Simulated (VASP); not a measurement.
Runs of VASP 6.6.1 on CuI. The cell holds a slab with vacuum, 4 atoms: a = 4.287 Å, b = 4.287 Å, c = 18.376 Å, α = 90.00°, β = 90.00°, γ = 60.00°. 

```tsv
electric field (eV/Å)	gap on the mesh (eV)	largest force (eV/Å)
0.05 eV/Å	(b)	0.90
-0.1 eV/Å	(a)	0.89
-0.05 eV/Å	0.68	0.89
-	0.66	0.89
0.1 eV/Å	0.62	0.90
```

Alike in all rows: task single point; level PBE; potentials or basis VASP PAW PBE potentials, release 64 (Cu, I); no spin polarisation; cell as given; k mesh 4 × 4 × 1; cutoff (eV) 520; smearing fermi-dirac 0.1 eV.

Q: Fill in the values left out.

A: (a) 0.70; (b) 0.64.

Caveats: all runs use coarse meshes; semilocal functionals underestimate gaps, and a narrow one can read as zero; spin-orbit coupling is left out, which moves the levels of the heavy elements.

A k mesh can miss the band edges, and the runs leave out spin-orbit coupling on I.

Run times: 5 timed runs behind this (PBE single point; inputs of 4 atoms) took 43 to 49 s of wall time each (median 45 s), on one MPI rank of Intel Xeon Platinum 8488C (Sapphire Rapids). Launch command: `mpirun -np 1 vasp_std > vasp.out`. The hosts were shared, so the times are rough.
